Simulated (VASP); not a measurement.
**Mg9O8 (a cell with a defect): single point with PBE+D3(BJ)**

The system is Mg9O8 (a cell with a defect).

```
CELL_PARAMETERS angstrom
0.00000 4.22500 4.22500
4.22500 0.00000 4.22500
4.22500 4.22500 0.00000
ATOMIC_POSITIONS crystal
Mg 0.98592 0.00504 0.00367
Mg 0.97933 0.94422 0.52565
Mg 0.97936 0.52668 0.94307
Mg 0.11466 0.49017 0.48913
Mg 0.47894 0.01429 0.01311
Mg 0.49886 0.99127 0.51265
Mg 0.49901 0.51376 0.99003
Mg 0.44330 0.53999 0.53899
Mg 0.88547 0.39591 0.39490
O 0.26985 0.25342 0.25224
O 0.25948 0.22968 0.77132
O 0.25953 0.77255 0.22849
O 0.22505 0.76780 0.76665
O 0.75386 0.26079 0.25968
O 0.71477 0.24627 0.77150
O 0.71467 0.77274 0.24509
O 0.69257 0.78204 0.78095
```

| Quantity | Value |
| --- | --- |
| Program | VASP 6.6.1 |
| Task | single point |
| Functional | PBE |
| Dispersion | D3(BJ) |
| Potentials or basis | VASP PAW PBE potentials, release 64 (Mg, O) |
| Cutoff | 520 eV |
| k mesh | 2 × 2 × 2 |
| Occupations | gaussian, width 0.02 eV |
| Spin | no spin polarisation |

```
Pressure                   : 36.3 GPa
Largest force              : 0.058 eV/Å
Band gap on the k mesh     : zero (bands 33 and 34 overlap by 0.09 eV)
Dispersion energy per atom : -0.330 eV
```

Forces on the atoms (eV/Å):
```
Mg  -0.035  0.010 -0.004
Mg   0.004  0.025 -0.009
Mg   0.019 -0.005  0.025
Mg  -0.008 -0.041 -0.017
Mg  -0.007  0.005  0.002
Mg   0.001  0.017 -0.021
Mg   0.014 -0.023  0.011
Mg   0.002  0.008  0.018
Mg   0.038  0.015  0.040
O   -0.043 -0.006 -0.003
O    0.012  0.026 -0.002
O    0.013 -0.002  0.005
O    0.004 -0.011 -0.012
O   -0.010 -0.013 -0.013
O    0.015  0.009 -0.040
O    0.009 -0.021  0.007
O   -0.030  0.006  0.012
```

Stress tensor (GPa, compression positive):
```
33.35 -1.42 -1.42
-1.42 37.71  3.56
-1.42  3.56 37.72
```

Levels at points of the mesh, in eV from the Fermi level:
```csv
k point,band 30,band 31,band 32,band 33,band 34,band 35,band 36,band 37
"(0.00, 0.00, 0.00)",-6.35,-6.25,-6.09,-2.26,0.13,0.58,1.01,1.12
"(0.50, 0.00, 0.00)",-6.73,-6.49,-6.26,-0.34,0.27,1.39,1.67,2.26
"(0.00, 0.50, 0.00)",-6.63,-6.37,-6.29,-0.47,0.13,1.19,1.63,2.42
"(0.00, 0.00, 0.50)",-6.63,-6.37,-6.29,-0.47,0.13,1.19,1.63,2.43
"(0.50, 0.50, 0.50)",-6.71,-6.60,-6.28,-0.47,-0.05,1.51,1.81,1.87
"(0.50, 0.50, 0.00)",-6.87,-6.67,-6.35,-0.05,0.77,1.62,1.86,2.37
"(0.00, 0.50, 0.50)",-6.78,-6.63,-6.59,0.04,0.73,1.49,2.13,2.35
"(0.50, 0.00, 0.50)",-6.87,-6.67,-6.35,-0.05,0.77,1.62,1.86,2.37
```

It took 2.3 min on 1 thread of Intel(R) Xeon(R) Processor (Emerald Rapids) (shared host), peak memory 0.33 GiB.

Caveat: the k points lie up to 0.64 Å⁻¹ apart.
